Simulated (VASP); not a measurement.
# CdRe3C (Pm-3m) in VASP: a series of runs

The runs below take CdRe3C through single point, with PBE.

All numbers are computed with VASP 6.6.1; they aren't measurements. Logs are shortened: lines on timing, memory, paths and dates and some standing lists are left out, and cuts for length are marked.

## 1. The cell of the first run

It takes space group Pm-3m (No. 221, cubic). The conventional cell has a = 4.136 Å, b = 4.136 Å, c = 4.136 Å, α = 90.00°, β = 90.00°, γ = 90.00°. Within 3.9 Å of Cd (site symmetry m-3m) lie 12 Re at 2.92 Å and 8 C at 3.58 Å. Within 2.7 Å of Re (site symmetry 4/mmm) lie 2 C at 2.07 Å. Within 2.7 Å of C (site symmetry m-3m) lie 6 Re at 2.07 Å.

The cell was generated, and may not be a known phase.

## 2. Single point, PBE, collinear spin

INCAR reads:

```
  ALGO = Normal
  EDIFF = 1E-6
  ENCUT = 600
  GGA = PE
  GGA_COMPAT = F
  ISIF = 2
  ISMEAR = 0
  ISPIN = 2
  LASPH = T
  LCHARG = F
  LMAXMIX = 4
  LORBIT = 11
  LREAL = F
  LWAVE = F
  MAGMOM = 0 1 1 1 0
  NBANDS = 30
  NELM = 200
  PREC = Accurate
  SIGMA = 0.1
```

KPOINTS reads:

```
k-points
0
Gamma
  4 4 4
```

POSCAR reads:

```
CdRe3C
1.0
    4.1363243818      0.0000000000      0.0000000000
    0.0000000000      4.1363243818      0.0000000000
    0.0000000000      0.0000000000      4.1363243818
Cd Re C
1 3 1
Direct
    0.0000000000      0.0000000000      0.0000000000
    0.5000000000      0.0000000000      0.5000000000
    0.0000000000      0.5000000000      0.5000000000
    0.5000000000      0.5000000000      0.0000000000
    0.5000000000      0.5000000000      0.5000000000
```

Potentials or basis: VASP PAW PBE potentials, release 64 (Cd, Re, C).

Launch:

```sh
$ cat potpaw_PBE.64/Cd/POTCAR potpaw_PBE.64/Re/POTCAR potpaw_PBE.64/C/POTCAR > POTCAR
$ mpirun -np 1 vasp_std > vasp.out
```

OUTCAR:

```text
EDIFF = 1E-6
   ENCUT = 600
   GGA = PE
   ISIF = 2
   ISMEAR = 0
   ISPIN = 2
   LASPH = T
   LORBIT = 11
   LREAL = F
   NELM = 200
   PREC = Accurate

 ion  position               nearest neighbor table
   1  0.000  0.000  0.000-   2 2.92   3 2.92   4 2.92   2 2.92   3 2.92   3 2.92   4 2.92   3 2.92
                             2 2.92   4 2.92   2 2.92   4 2.92
   2  0.500  0.000  0.500-   5 2.07   5 2.07   4 2.92   1 2.92   1 2.92   4 2.92   3 2.92   4 2.92
                             3 2.92   4 2.92   1 2.92   3 2.92   1 2.92   3 2.92
   3  0.000  0.500  0.500-   5 2.07   5 2.07   4 2.92   1 2.92   1 2.92   4 2.92   1 2.92   2 2.92
                             1 2.92   2 2.92   4 2.92   2 2.92   4 2.92   2 2.92
   4  0.500  0.500  0.000-   5 2.07   5 2.07   3 2.92   1 2.92   2 2.92   3 2.92   2 2.92   1 2.92
                             2 2.92   2 2.92   1 2.92   3 2.92   3 2.92   1 2.92
   5  0.500  0.500  0.500-   2 2.07   3 2.07   4 2.07   4 2.07   2 2.07   3 2.07

  LATTYP: Found a simple cubic cell.
 ALAT       =     4.1363243818

  Lattice vectors:

 A1 = (   4.1363243818,   0.0000000000,   0.0000000000)
 A2 = (   0.0000000000,   4.1363243818,   0.0000000000)
 A3 = (   0.0000000000,   0.0000000000,   4.1363243818)

Analysis of symmetry for initial positions (statically):
=====================================================================
 Subroutine PRICEL returns:
 Original cell was already a primitive cell.

 Routine SETGRP: Setting up the symmetry group for a
 simple cubic supercell.

 Subroutine GETGRP returns: Found 48 space group operations
 (whereof 48 operations were pure point group operations)
 out of a pool of 48 trial point group operations.

The static configuration has the point symmetry O_h .

Analysis of symmetry for dynamics (positions and initial velocities):
=====================================================================
 Subroutine PRICEL returns:
 Original cell was already a primitive cell.

 Routine SETGRP: Setting up the symmetry group for a
 simple cubic supercell.

 Subroutine GETGRP returns: Found 48 space group operations
 (whereof 48 operations were pure point group operations)
 out of a pool of 48 trial point group operations.

The dynamic configuration has the point symmetry O_h .

Analysis of structural, dynamic, and magnetic symmetry:
=====================================================================
 Subroutine PRICEL returns:
 Original cell was already a primitive cell.

 Routine SETGRP: Setting up the symmetry group for a
 simple cubic supercell.

[... 128 lines left out ...]
  energy-cutoff  :      600.00
  volume of cell :       70.77
 maximum number of plane-waves:      2383
 NGX is ok and might be reduce to    36

 number of electron      36.9999997 magnetization      -0.0002480

 number of electron      36.9999997 magnetization       0.0000916

 Free energy of the ion-electron system (eV)
  ---------------------------------------------------
  ext. energy  EPLUGINS =         0.00000000
  ---------------------------------------------------
  free energy    TOTEN  =       -44.45944544 eV

  energy without entropy =      -44.44246417  energy(sigma->0) =      -44.45095480

 E-fermi :   6.6205     XC(G=0): -13.0193

 val. band max:        6.5983525206   @ k =   0.2500   0.0000   0.0000
 cond. band min:       6.6476455109   @ k =   0.5000   0.0000   0.0000
 fundamental gap:      0.0492929904
 Fermi energy:         6.6205143171

 spin component 1

 k-point     1 :       0.0000    0.0000    0.0000
  band No.  band energies     occupation
      1      -8.0546      1.00000
      2      -2.2701      1.00000
      3      -2.2701      1.00000
      4      -2.1121      1.00000
      5      -2.1121      1.00000
      6      -2.1121      1.00000
[... 319 lines left out ...]
     29      15.4386      0.00000
     30      19.0782      0.00000
 Fermi energy:         6.6205143171

 spin component 2

 k-point     1 :       0.0000    0.0000    0.0000
  band No.  band energies     occupation
      1      -8.0546      1.00000
      2      -2.2701      1.00000
      3      -2.2701      1.00000
      4      -2.1122      1.00000
      5      -2.1122      1.00000
      6      -2.1122      1.00000
[... 319 lines left out ...]
     29      15.4387      0.00000
     30      19.0633      0.00000

------------------------ aborting loop because EDIFF is reached ----------------------------------------

  FORCE on cell =-STRESS in cart. coord.  units (eV):
  Direction    XX          YY          ZZ          XY          YZ          ZX
  --------------------------------------------------------------------------------------
  -------------------------------------------------------------------------------------
  Total        0.6091874      0.6091874      0.6091874      0.0000000      0.0000000      0.0000000
  in kB       13.7916976     13.7916976     13.7916976      0.0000000      0.0000000      0.0000000
  external PRESSURE =      13.7916976 kB  Pullay stress =       0.0000000 kB

 VOLUME and BASIS-vectors are now :
 -----------------------------------------------------------------------------
  energy-cutoff  :      600.00
  volume of cell :       70.77
      direct lattice vectors                 reciprocal lattice vectors
     4.136324382  0.000000000  0.000000000     0.241760536  0.000000000  0.000000000
     0.000000000  4.136324382  0.000000000     0.000000000  0.241760536  0.000000000
     0.000000000  0.000000000  4.136324382     0.000000000  0.000000000  0.241760536

 POSITION                                       TOTAL-FORCE (eV/Angst)
 -----------------------------------------------------------------------------------
      0.00000      0.00000      0.00000         0.000000      0.000000      0.000000
      2.06816      0.00000      2.06816         0.000000      0.000000      0.000000
      0.00000      2.06816      2.06816         0.000000      0.000000      0.000000
      2.06816      2.06816      0.00000         0.000000      0.000000      0.000000
      2.06816      2.06816      2.06816         0.000000      0.000000      0.000000
 -----------------------------------------------------------------------------------
    total drift:                                0.000000      0.000000      0.000000

  FREE ENERGIE OF THE ION-ELECTRON SYSTEM (eV)
  ---------------------------------------------------
  free  energy   TOTEN  =       -44.4594454360 eV

  energy  without entropy=      -44.4424641682  energy(sigma->0) =      -44.45095480

 total charge

# of ion       s       p       d       tot
------------------------------------------
    1        0.487   0.498   9.487  10.473
    2        0.522   0.596   4.847   5.965
    3        0.522   0.596   4.847   5.965
    4        0.522   0.596   4.847   5.965
    5        0.873   1.646   0.000   2.519
--------------------------------------------------
tot          2.926   3.931  24.030  30.886

 magnetization (x)

# of ion       s       p       d       tot
------------------------------------------
    1        0.000   0.000   0.000   0.000
    2       -0.000   0.000   0.000   0.000
    3       -0.000   0.000   0.000   0.000
    4       -0.000   0.000   0.000   0.000
    5        0.000   0.000   0.000   0.000
--------------------------------------------------
tot          0.000   0.000   0.000   0.000
```

OSZICAR:

```text
N       E                     dE             d eps       ncg     rms          rms(c)
DAV:   1     0.240552122128E+03    0.24055E+03   -0.19339E+04  2316   0.159E+03
DAV:   2    -0.277025460072E+02   -0.26825E+03   -0.24753E+03  2134   0.533E+02
DAV:   3    -0.484654781599E+02   -0.20763E+02   -0.19544E+02  2174   0.218E+02
DAV:   4    -0.492306486836E+02   -0.76517E+00   -0.75159E+00  2072   0.300E+01
DAV:   5    -0.492662340034E+02   -0.35585E-01   -0.35507E-01  2048   0.870E+00    0.574E+01
DAV:   6    -0.446460727071E+02    0.46202E+01   -0.10772E+01  2312   0.480E+01    0.179E+01
DAV:   7    -0.445346769036E+02    0.11140E+00   -0.18308E+00  1976   0.980E+00    0.787E+00
DAV:   8    -0.444701821910E+02    0.64495E-01   -0.16001E-01  2056   0.485E+00    0.275E+00
DAV:   9    -0.444608793189E+02    0.93029E-02   -0.13681E-02  2008   0.158E+00    0.560E-01
DAV:  10    -0.444597325034E+02    0.11468E-02   -0.65050E-03  2272   0.695E-01    0.263E-01
DAV:  11    -0.444594590753E+02    0.27343E-03   -0.10891E-03  2010   0.338E-01    0.914E-02
DAV:  12    -0.444594366807E+02    0.22395E-04   -0.13609E-04  2184   0.108E-01    0.508E-02
DAV:  13    -0.444594454380E+02   -0.87573E-05   -0.11641E-05  1844   0.601E-02    0.234E-02
DAV:  14    -0.444594454360E+02    0.20168E-08   -0.69079E-07  1056   0.198E-02
   1 F= -.44459445E+02 E0= -.44450955E+02  d E =-.169813E-01  mag=     0.0001
```

It took 80 s on 1 thread of Intel Xeon 8481C, shared host; peak memory 0.26 GiB.

What came out:

| Property | Result |
| --- | --- |
| Free energy | -44.4594 eV |
| Pressure | 1.4 GPa |
| Net moment | 0.00 μB per cell |
| Valence electrons inside the program's atomic spheres | Cd 10.47; Re 5.96; C 2.52 |

Caveat: the k points lie up to 0.38 Å⁻¹ apart; spin-orbit coupling is left out, which moves the levels of the heavy elements.

## 3. Single point, PBE

INCAR reads:

```
PREC = Accurate
ENCUT = 600
EDIFF = 1E-6
ISMEAR = 0
SIGMA = 0.1
LREAL = False
LASPH = True
NELM = 120
ALGO = Normal
ISIF = 2
LWAVE = False
LCHARG = False
GGA = PE
NBANDS = 26
GGA_COMPAT = False
```

KPOINTS reads:

```
Automatic mesh
0
Gamma
  4 4 4
```

POSCAR is that of step 2.

Potentials or basis: VASP PAW PBE potentials, release 64 (Cd, Re, C).

Launch:

```sh
$ cat potpaw_PBE.64/Cd/POTCAR potpaw_PBE.64/Re/POTCAR potpaw_PBE.64/C/POTCAR > POTCAR
$ mpirun -np 1 vasp_std > vasp.out
```

It took 31 s on 1 thread of Intel Xeon 8481C, shared host; peak memory 0.21 GiB.

It converged, with:

```
Free energy            : -44.4594 eV
Pressure               : 1.4 GPa
Band gap on the k mesh : zero (an odd number of electrons rules out a gap without spin polarisation)
```

Levels at points of the mesh, in eV from the Fermi level:
| k point | band 15 | band 16 | band 17 | band 18 | band 19 | band 20 | band 21 | band 22 | band 23 | band 24 |
| --- | --- | --- | --- | --- | --- | --- | --- | --- | --- | --- |
| (0.00, 0.00, 0.00) | -2.92 | 0.25 | 0.25 | 0.25 | 0.66 | 0.66 | 2.72 | 3.11 | 3.11 | 3.17 |
| (0.50, 0.00, 0.00) | -1.65 | -1.30 | -0.29 | -0.15 | -0.15 | 0.03 | 0.83 | 2.35 | 2.35 | 3.12 |
| (0.50, 0.50, 0.00) | -1.81 | -1.81 | -1.81 | -0.42 | -0.03 | 0.36 | 0.72 | 1.63 | 3.33 | 3.33 |
| (0.50, 0.50, 0.50) | -1.44 | -1.44 | -1.09 | -1.09 | -1.09 | 0.89 | 0.89 | 2.61 | 2.61 | 2.61 |

Caveat: the k points lie up to 0.38 Å⁻¹ apart, too coarse for converged energies and pressures of a metal; spin-orbit coupling is left out, which moves the levels of the heavy elements.

The gap in the log of VASP goes by the Fermi energy; the results here count the filled bands.